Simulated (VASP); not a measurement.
Set up this calculation in VASP 6.6.1, as the native input.

- Task: relaxation of the atoms
- Functional: LDA
- Potentials or basis: VASP PAW LDA potentials, release 64 (In_d, F)
- Cutoff: 520 eV
- k mesh: 6 × 6 × 6
- Occupations: gaussian, width 0.02 eV
- Spin: no spin polarisation
- Dipole correction: no
- Further INCAR settings: ALGO = Normal; EDIFF = 1e-07; IBRION = 2; EDIFFG = -0.01; NSW = 60

The structure of InF3 lies in POSCAR:

```
InF3
1.0
    2.7051500000      1.5618190807      4.7925000000
   -2.7051500000      1.5618190807      4.7925000000
    0.0000000000     -3.1236381614      4.7925000000
In F
2 6
Direct
    0.0000000000      0.0000000000      0.0000000000
    0.5000000000      0.5000000000      0.5000000000
    0.8584000000      0.6416000000      0.2500000000
    0.2500000000      0.8584000000      0.6416000000
    0.6416000000      0.2500000000      0.8584000000
    0.1416000000      0.3584000000      0.7500000000
    0.7500000000      0.1416000000      0.3584000000
    0.3584000000      0.7500000000      0.1416000000
```

These files were run (other wordings do the same):

INCAR

```
PREC = Accurate ; ENCUT = 520
EDIFF = 1E-7 ; ISMEAR = 0
SIGMA = 0.02 ; LREAL = F
LASPH = T ; NELM = 100
ALGO = Normal ; ISIF = 2
LWAVE = F ; LCHARG = F
IBRION = 2 ; NSW = 60
EDIFFG = -0.01 ; KPAR = 2
```

KPOINTS

```
Automatic mesh
0
Gamma
  6 6 6
```

Potentials or basis: VASP PAW LDA potentials, release 64 (In_d, F).

The run is started by

```sh
$ cat potpaw_LDA.64/In_d/POTCAR potpaw_LDA.64/F/POTCAR > POTCAR
$ mpirun -np 2 vasp_std > vasp.out
```

It gave:

The energy gained by relaxing is 1.4 meV/atom and the ionic steps are 5. The pressure after relaxing is -1.5 GPa and the band gap on the k mesh is 4.16 eV (least direct gap 4.22 eV).

Caveat: spin-orbit coupling is left out, which moves the levels of the heavy elements.

It took 5.6 min on 2 MPI ranks on Intel(R) Xeon(R) Platinum 8259CL CPU @ 2.50GHz (Skylake/Cascade Lake), on a shared host, peak memory 0.32 GiB a rank.
